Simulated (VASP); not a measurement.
# TiB2 (P6/mmm) in VASP: single point with PBE

Aim: the single point of TiB2 with PBE.

All numbers are computed with VASP 6.6.1; they aren't measurements. Logs are shortened: lines on timing, memory, paths and dates and some standing lists are left out, and cuts for length are marked.

**1. The cell of the first run**

The structure is hexagonal, space group P6/mmm (No. 191). The conventional cell has a = 3.032 Å, b = 3.032 Å, c = 3.224 Å, α = 90.00°, β = 90.00°, γ = 120.00°. Ti (site symmetry 6/mmm) has 12 B at 2.38 Å and 6 Ti at 3.03 Å within 3.1 Å. B (site symmetry -6m2) has 3 B at 1.75 Å and 6 Ti at 2.38 Å within 2.4 Å.

**2. Single point, PBE**

INCAR reads:

```
  PREC = Accurate
  ENCUT = 500
  EDIFF = 1E-6
  ISMEAR = 1
  SIGMA = 0.1
  LREAL = F
  LASPH = T
  NELM = 120
  ALGO = Normal
  ISIF = 2
  LWAVE = F
  LCHARG = F
  GGA = PE
  NBANDS = 16
  GGA_COMPAT = F
```

KPOINTS reads:

```
regular mesh
0
Gamma
  15 15 12
```

POSCAR reads:

```
TiB2
1.0
    3.0317523835      0.0000000289      0.0000000000
   -1.5158762168      2.6255745676      0.0000000000
    0.0000000000      0.0000000000      3.2241800683
Ti B
1 2
Direct
    0.0000000000      0.0000000000      0.0000000000
    0.3333333333      0.6666666667      0.5000000000
    0.6666666667      0.3333333333      0.5000000000
```

Potentials or basis: VASP PAW PBE potentials, release 64 (Ti_sv, B).

Command:

```sh
$ cat potpaw_PBE.64/Ti_sv/POTCAR potpaw_PBE.64/B/POTCAR > POTCAR
$ mpirun -np 1 vasp_std > vasp.out
```

OUTCAR:

```text
PREC = Accurate
   ENCUT = 500
   EDIFF = 1E-6
   ISMEAR = 1
   LREAL = F
   LASPH = T
   NELM = 120
   ISIF = 2
   GGA = PE

 ion  position               nearest neighbor table
   1  0.000  0.000  0.000-   2 2.38   3 2.38   2 2.38   3 2.38   2 2.38   2 2.38   3 2.38   3 2.38
                             3 2.38   3 2.38   2 2.38   2 2.38
   2  0.333  0.667  0.500-   3 1.75   3 1.75   3 1.75   1 2.38   1 2.38   1 2.38   1 2.38   1 2.38
                             1 2.38
   3  0.667  0.333  0.500-   2 1.75   2 1.75   2 1.75   1 2.38   1 2.38   1 2.38   1 2.38   1 2.38
                             1 2.38

  LATTYP: Found a hexagonal cell.
 ALAT       =     3.0317523835
 C/A-ratio  =     1.0634707788

  Lattice vectors:

 A1 = (   3.0317523835,   0.0000000289,   0.0000000000)
 A2 = (  -1.5158762168,   2.6255745676,   0.0000000000)
 A3 = (   0.0000000000,   0.0000000000,   3.2241800683)

Analysis of symmetry for initial positions (statically):
=====================================================================
 Subroutine PRICEL returns:
 Original cell was already a primitive cell.

 Routine SETGRP: Setting up the symmetry group for a
 hexagonal supercell.

 Subroutine GETGRP returns: Found 24 space group operations
 (whereof 24 operations were pure point group operations)
 out of a pool of 24 trial point group operations.

The static configuration has the point symmetry D_6h.

Analysis of symmetry for dynamics (positions and initial velocities):
=====================================================================
 Subroutine PRICEL returns:
 Original cell was already a primitive cell.

 Routine SETGRP: Setting up the symmetry group for a
 hexagonal supercell.

 Subroutine GETGRP returns: Found 24 space group operations
 (whereof 24 operations were pure point group operations)
 out of a pool of 24 trial point group operations.

The dynamic configuration has the point symmetry D_6h.

 Subroutine INISYM returns: Found 24 space group operations
 (whereof 24 operations are pure point group operations),
 and found     1 'primitive' translations

----------------------------------------------------------------------------------------

                                     Primitive cell

  volume of cell :      25.6648

  direct lattice vectors                    reciprocal lattice vectors
     3.031752384  0.000000029  0.000000000     0.329842239  0.190434510  0.000000000
    -1.515876217  2.625574568  0.000000000    -0.000000004  0.380869013  0.000000000
     0.000000000  0.000000000  3.224180068     0.000000000  0.000000000  0.310156374

  length of vectors
     3.031752384  3.031752383  3.224180068     0.380869013  0.380869013  0.310156374

  position of ions in fractional coordinates (direct lattice)
     0.000000000  0.000000000  0.000000000
     0.333333333  0.666666667  0.500000000
     0.666666667  0.333333333  0.500000000

  ion indices of the primitive-cell ions
   primitive index   ion index
                 1           1
                 2           2
                 3           3

----------------------------------------------------------------------------------------

 KPOINTS: regular mesh

Automatic generation of k-mesh.
 Grid dimensions read from file:
 generate k-points for:   15   15   12

 Generating k-lattice:

  Cartesian coordinates                     Fractional coordinates (reciprocal lattice)
     0.021989483  0.012695634  0.000000000     0.066666667  0.000000000  0.000000000
    -0.000000000  0.025391268  0.000000000     0.000000000  0.066666667  0.000000000
     0.000000000  0.000000000  0.025846365     0.000000000  0.000000000  0.083333333

  Length of vectors
     0.025391268  0.025391268  0.025846365

  Shift w.r.t. Gamma in fractional coordinates (k-lattice)
     0.000000000  0.000000000  0.000000000

 Subroutine IBZKPT returns following result:
 ===========================================

 Found    189 irreducible k-points:

 Following reciprocal coordinates:
            Coordinates               Weight
  0.000000  0.000000  0.000000      1.000000
  0.066667  0.000000  0.000000      6.000000
  0.133333  0.000000  0.000000      6.000000
  0.200000 -0.000000  0.000000      6.000000
  0.266667  0.000000  0.000000      6.000000
  0.333333  0.000000  0.000000      6.000000
[... 16 lines left out ...]
  0.333333  0.200000  0.000000     12.000000
  0.400000  0.200000  0.000000      6.000000
 [... further k-points ...]
   k-points           NKPTS =    189   k-points in BZ     NKDIM =    189   number of bands    NBANDS=     16
   number of dos      NEDOS =    301   number of ions     NIONS =      3
   total plane-waves  NPLWV =  13824
   dimension x,y,z NGX =    24 NGY =   24 NGZ =   24
   dimension x,y,z NGXF=    48 NGYF=   48 NGZF=   48
   ions per type =               1   2
   NGX,Y,Z   is equivalent  to a cutoff of  13.16, 13.16, 12.37 a.u.
   NGXF,Y,Z  is equivalent  to a cutoff of  26.32, 26.32, 24.75 a.u.
 SYSTEM =  unknown system
   PREC   = accura    normal or accurate (medium, high low for compatibility)
   ISTART =      0    job   : 0-new  1-cont  2-samecut
   ICHARG =      2    charge: 1-file 2-atom 10-const
   ISPIN  =      1    spin polarized calculation?
   LNONCOLLINEAR =      F non collinear calculations
   LSORBIT =      F    spin-orbit coupling
   LASPH  =      T    aspherical Exc in radial PAW
   ENCUT  =  500.0 eV  36.75 Ry    6.06 a.u.   5.53  5.53  5.88*2*pi/ulx,y,z
   NELM   =    120;   NELMIN=  2; NELMDL= -5     # of ELM steps
   EDIFF  = 0.1E-05   stopping-criterion for ELM
   LREAL  =      F    real-space projection
   EDIFFG = 0.1E-04   stopping-criterion for IOM
   NSW    =      0    number of steps for IOM
   IBRION =     -1    ionic relax: 0-MD 1-quasi-New 2-CG
   NFREE  =      0    steps in history (QN), initial steepest desc. (CG)
   ISIF   =      2    stress and relaxation
   ISYM   =      2    0-nonsym 1-usesym 2-fastsym
   POTIM  = 0.5000    time-step for ionic-motion
   TEBEG  =    0.0;   TEEND  =   0.0 temperature during run
   PSTRESS=    0.0 pullay stress
   NELECT =      18.0000    total number of electrons
   NUPDOWN=      -1.0000    fix difference up-down
   EMIN   =  10.00;   EMAX   =-10.00  energy-range for DOS
   EFERMI =   0.00;   METHOD = LEGACY
   ISMEAR =     1;   SIGMA  =   0.10  broadening in eV -4-tet -1-fermi 0-gaus
   EFERMI_NEDOS =   21; number of points for ismear=-14 and -15
   IALGO  =     38    algorithm
   IMIX   =      4    mixing-type and parameters
     AMIX     =   0.40;   BMIX     =  1.00
     AMIX_MAG =   1.60;   BMIX_MAG =  1.00
  volume/ion in A,a.u.               =       8.55        57.73
  Fermi-wavevector in a.u.,A,eV,Ry     =   1.454521  2.748645 28.784896  2.115630
  Thomas-Fermi vector in A             =   2.571662
   LORBIT       =      0    0 simple, 1 ext, 2 COOP (PROOUT), +10 PAW based schemes
   GGA     = PE    functional components
   LHFCALC =     F    Hartree Fock is set to
   AEXX    =    0.0000 exact exchange contribution
   IVDW    =     0    specifies the selected vdW correction
   LEPSILON=     F    determine dielectric tensor
   LRPA    =     F    only Hartree local field effects (RPA)
 non-spin polarized calculation
 Methfessel and Paxton  Order N= 1 SIGMA  =   0.10
  energy-cutoff  :      500.00
  volume of cell :       25.66
 maximum number of plane-waves:       678
 NGX is ok and might be reduce to    24

 number of electron      18.0000001 magnetization

 Free energy of the ion-electron system (eV)
  ---------------------------------------------------
  ext. energy  EPLUGINS =         0.00000000
  ---------------------------------------------------
  free energy    TOTEN  =       -24.42837755 eV

  energy without entropy =      -24.42845002  energy(sigma->0) =      -24.42840171

 E-fermi :  10.0273     XC(G=0): -12.7674

 val. band max:       10.0145619331   @ k =   0.0667   0.0000   0.2500
 cond. band min:      10.0347311904   @ k =   0.0667   0.0667   0.3333
 fundamental gap:      0.0201692573
 Fermi energy:        10.0272648793

 k-point     1 :       0.0000    0.0000    0.0000
  band No.  band energies     occupation
      1     -46.9605      2.00000
      2     -23.3118      2.00000
      3     -22.9985      2.00000
      4     -22.9985      2.00000
      5      -3.5081      2.00000
      6       7.3809      2.00000
[... 8 lines left out ...]
     15      15.7439      0.00000
     16      16.8781      0.00000

 k-point     2 :       0.0667    0.0000    0.0000
  band No.  band energies     occupation
      1     -46.9582      2.00000
      2     -23.3089      2.00000
      3     -23.0164      2.00000
      4     -23.0026      2.00000
      5      -3.4224      2.00000
      6       7.1313      2.00000
[... 8 lines left out ...]
     15      16.2889      0.00000
     16      17.1481      0.00000

 k-point     3 :       0.1333    0.0000    0.0000
  band No.  band energies     occupation
      1     -46.9517      2.00000
      2     -23.3005      2.00000
      3     -23.0666      2.00000
      4     -23.0140      2.00000
      5      -3.1688      2.00000
      6       6.4561      2.00000
[... 8 lines left out ...]
     15      17.4681      0.00000
     16      17.9667      0.00000

 k-point     4 :       0.2000   -0.0000    0.0000
  band No.  band energies     occupation
      1     -46.9420      2.00000
      2     -23.2882      2.00000
      3     -23.1398      2.00000
      4     -23.0308      2.00000
      5      -2.7560      2.00000
      6       5.5181      2.00000
[... 8 lines left out ...]
     15      17.8311      0.00000
     16      18.9362      0.00000

 k-point     5 :       0.2667    0.0000    0.0000
  band No.  band energies     occupation
      1     -46.9308      2.00000
      2     -23.2741      2.00000
      3     -23.2230      2.00000
      4     -23.0499      2.00000
      5      -2.1971      2.00000
      6       4.4534      2.00000
[... 8 lines left out ...]
     15      17.2436      0.00000
     16      19.1670      0.00000

 k-point     6 :       0.3333    0.0000    0.0000
  band No.  band energies     occupation
      1     -46.9202      2.00000
      2     -23.3016      2.00000
      3     -23.2605      2.00000
      4     -23.0682      2.00000
      5      -1.5070      2.00000
      6       3.3473      2.00000
[... 8 lines left out ...]
     15      17.3515      0.00000
     16      18.9196      0.00000
[... 267 lines left out ...]
 k-point    21 :       0.2000    0.2000    0.0000
  band No.  band energies     occupation
      1     -46.9176      2.00000
      2     -23.2839      2.00000
      3     -23.2573      2.00000
      4     -23.1102      2.00000
      5      -1.3510      2.00000
      6       3.8013      2.00000
[... 8 lines left out ...]
     15      18.4558      0.00000
     16      19.5962      0.00000

 k-point    22 :       0.2667    0.2000    0.0000
  band No.  band energies     occupation
      1     -46.9097      2.00000
      2     -23.3207      2.00000
      3     -23.2473      2.00000
      4     -23.1448      2.00000
      5      -0.6182      2.00000
      6       3.0244      2.00000
[... 8 lines left out ...]
     15      18.5892      0.00000
     16      19.8289      0.00000

 k-point    23 :       0.3333    0.2000    0.0000
  band No.  band energies     occupation
      1     -46.9043      2.00000
      2     -23.3436      2.00000
      3     -23.2405      2.00000
      4     -23.1702      2.00000
      5       0.2188      2.00000
      6       2.1002      2.00000
[... 8 lines left out ...]
     15      18.7137      0.00000
     16      19.8868      0.00000

 k-point    24 :       0.4000    0.2000    0.0000
  band No.  band energies     occupation
      1     -46.9024      2.00000
      2     -23.3514      2.00000
      3     -23.2381      2.00000
      4     -23.1795      2.00000
      5       1.0801      2.00000
      6       1.1975      2.00000
[... 8 lines left out ...]
     15      18.7824      0.00000
     16      19.9014      0.00000

 [... further k-points ...]

------------------------ aborting loop because EDIFF is reached ----------------------------------------

  FORCE on cell =-STRESS in cart. coord.  units (eV):
  Direction    XX          YY          ZZ          XY          YZ          ZX
  --------------------------------------------------------------------------------------
  -------------------------------------------------------------------------------------
  Total        0.0390598      0.0390598      0.0432207     -0.0000000     -0.0000000     -0.0000000
  in kB        2.4383881      2.4383881      2.6981424     -0.0000000     -0.0000000     -0.0000000
  external PRESSURE =       2.5249729 kB  Pullay stress =       0.0000000 kB

 VOLUME and BASIS-vectors are now :
 -----------------------------------------------------------------------------
  energy-cutoff  :      500.00
  volume of cell :       25.66
      direct lattice vectors                 reciprocal lattice vectors
     3.031752384  0.000000029  0.000000000     0.329842239  0.190434510  0.000000000
    -1.515876217  2.625574568  0.000000000    -0.000000004  0.380869013  0.000000000
     0.000000000  0.000000000  3.224180068     0.000000000  0.000000000  0.310156374

 POSITION                                       TOTAL-FORCE (eV/Angst)
 -----------------------------------------------------------------------------------
      0.00000      0.00000      0.00000         0.000000     -0.000000      0.000000
     -0.00000      1.75038      1.61209        -0.000000      0.000000     -0.000000
      1.51588      0.87519      1.61209         0.000000     -0.000000      0.000000
 -----------------------------------------------------------------------------------
    total drift:                               -0.000000      0.000000      0.000000

  FREE ENERGIE OF THE ION-ELECTRON SYSTEM (eV)
  ---------------------------------------------------
  free  energy   TOTEN  =       -24.4283775507 eV

  energy  without entropy=      -24.4284500164  energy(sigma->0) =      -24.42840171
```

It took 54 s on 1 thread of Intel Xeon (Emerald Rapids), shared host; peak memory 0.19 GiB.

What came out:

```yaml
Free_energy: -24.4284 eV
Pressure: 0.3 GPa
Band_gap_on_the_k_mesh: zero (bands 9 and 10 overlap by 0.59 eV)
```

The gap in the log of VASP goes by the Fermi energy; the results here count the filled bands.